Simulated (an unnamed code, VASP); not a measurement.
Sr3Y in VASP and in the unnamed code

INCAR

```
SYSTEM = Sr3Y
  PREC = Accurate
  ENCUT = 520
  EDIFF = 1E-7
  ISMEAR = -1
  SIGMA = 0.049
  LREAL = Auto
  LASPH = .TRUE.
  NELM = 100
  ALGO = Normal
  ISIF = 2
  LWAVE = .FALSE.
  LCHARG = .TRUE.
  GGA = PE
  LVHAR = .TRUE.
  NBANDS = 96
  KPAR = 2
```

The input KPOINTS:

```
Automatic mesh
0
G
  4 4 6
  0 0 0
```

Contents of POSCAR:

```
Sr3Y
1.0
    8.1595640000      0.0000000000      0.0000000000
    0.0000000000      8.7596820000      0.0000000000
    0.0000000000      0.0000000000      5.5794390000
Y Sr
4 12
Direct
    0.3670000000      0.2500000000      0.0590000000
    0.1330000000      0.7500000000      0.5590000000
    0.8670000000      0.2500000000      0.4410000000
    0.6330000000      0.7500000000      0.9410000000
    0.5250000000      0.2500000000      0.5840000000
    0.9750000000      0.7500000000      0.0840000000
    0.0250000000      0.2500000000      0.9160000000
    0.4750000000      0.7500000000      0.4160000000
    0.1660000000      0.0660000000      0.3770000000
    0.3340000000      0.9340000000      0.8770000000
    0.6660000000      0.4340000000      0.1230000000
    0.8340000000      0.5660000000      0.6230000000
    0.8340000000      0.9340000000      0.6230000000
    0.6660000000      0.0660000000      0.1230000000
    0.3340000000      0.5660000000      0.8770000000
    0.1660000000      0.4340000000      0.3770000000
```

Input for the unnamed code:

```yaml
crystal:
  lattice:
    - [8.159564, 0.0, 0.0]
    - [0.0, 8.759682, 0.0]
    - [0.0, 0.0, 5.579439]
  atoms:
    - { symbol: "Y", position: [0.367, 0.25, 0.059] }
    - { symbol: "Y", position: [0.133, 0.75, 0.559] }
    - { symbol: "Y", position: [0.867, 0.25, 0.441] }
    - { symbol: "Y", position: [0.633, 0.75, 0.941] }
    - { symbol: Sr, position: [0.525, 0.25, 0.584] }
    - { symbol: Sr, position: [0.975, 0.75, 0.084] }
    - { symbol: Sr, position: [0.025, 0.25, 0.916] }
    - { symbol: Sr, position: [0.475, 0.75, 0.416] }
    - { symbol: Sr, position: [0.166, 0.066, 0.377] }
    - { symbol: Sr, position: [0.334, 0.934, 0.877] }
    - { symbol: Sr, position: [0.666, 0.434, 0.123] }
    - { symbol: Sr, position: [0.834, 0.566, 0.623] }
    - { symbol: Sr, position: [0.834, 0.934, 0.623] }
    - { symbol: Sr, position: [0.666, 0.066, 0.123] }
    - { symbol: Sr, position: [0.334, 0.566, 0.877] }
    - { symbol: Sr, position: [0.166, 0.434, 0.377] }
  symmetry: { tolerance: 0.0003 }
kpoints:
  mp_grid: { grid: [4, 4, 6], shift: [0, 0, 0] }
magnetization:
  spin_polarized: false
scf:
  occupations: { method: fermi_dirac, width: 0.049 }
  lower_state_search: "off"
  max_iter: 200
hamiltonian:
  pseudopotentials: { kind: paw }
  xc: pbe
basis:
  ecutwfc: 420
  fft_grid_basis: typed
output:
  forces: true
  stress: true
  eigenvalues: true
  bader: true
  populations: true
  elf: true
  write_potential: true
  volumetric_format: npy
  dos:
    e_range: [-12, 8]
    de: 0.05
    projected: { site_lists: { Sr: [Sr], "Y": ["Y"] } }
checkpoint:
  read: saved_state
```

Alike in both runs: task single point; functional PBE; k mesh 4 × 4 × 6; occupations fermi-dirac, width 0.049 eV; no spin polarisation.

```csv
,VASP,unnamed code
version,VASP 6.6.1,unnamed code
potentials or method,"VASP PAW PBE potentials, release 64 (Y_sv, Sr_sv)",PAW plane waves
plane-wave cutoff (eV),520,420
valence electrons in the cell,164,164
```

The unnamed code gave:

- pressure (GPa): 25.8
- traceless stress, the component that is largest in VASP (GPa): 1.02
- rms of the force components (eV/Å): 0.470

Estimate VASP's values.

pressure (GPa): 26.2; traceless stress, the component that is largest in VASP (GPa): 1.07; rms of the force components (eV/Å): 0.480.

Atom by atom the forces differ by 0.011 eV/Å (rms over components).
